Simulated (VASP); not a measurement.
Here is a VASP 6.6.1 calculation.

File INCAR:

```
PREC = Accurate
ENCUT = 520
EDIFF = 1E-6
ISMEAR = 0
SIGMA = 0.02
LREAL = F
LASPH = T
NELM = 100
ALGO = Normal
ISIF = 2
LWAVE = F
LCHARG = F
GGA = PE
NBANDS = 56
```

File KPOINTS:

```
Automatic mesh
0
Gamma
  4 6 6
```

The input POSCAR:

```
HfO2
1.0
    5.2938028960      0.0000000000      0.0000000000
    0.0000000000      5.0692310269      0.0000000000
    0.0000000000      0.0000000000      5.1009634354
Hf O
4 8
Direct
    0.0326151388      0.2662882046      0.2399856306
    0.4673848612      0.2662882046      0.7399856306
    0.5326151388      0.7337117954      0.2399856306
    0.9673848612      0.7337117954      0.7399856306
    0.3653937384      0.0675958046      0.3831527449
    0.1346062616      0.0675958046      0.8831527449
    0.7291834888      0.4628122349      0.4898616244
    0.7708165112      0.4628122349      0.9898616244
    0.2708165112      0.5371877651      0.9898616244
    0.2291834888      0.5371877651      0.4898616244
    0.8653937384      0.9324041954      0.3831527449
    0.6346062616      0.9324041954      0.8831527449
```

Potentials or basis: VASP PAW PBE potentials, release 64 (Hf_pv, O).

Run with:

```console
$ cat potpaw_PBE.64/Hf_pv/POTCAR potpaw_PBE.64/O/POTCAR > POTCAR
$ mpirun -np 1 vasp_std > vasp.out
```

(1) Estimate the largest force.

(2) Estimate the pressure.

## Answers

(1) 0.057 eV/Å.

(2) -3.1 GPa.

Caveat: the cell stands under tension.

Time and hardware: the PBE single point behind this (12 atoms in its input) took 2.8 min of wall time on one MPI rank of Intel Xeon 6975P-C (Granite Rapids). The host was shared, so the time is rough.
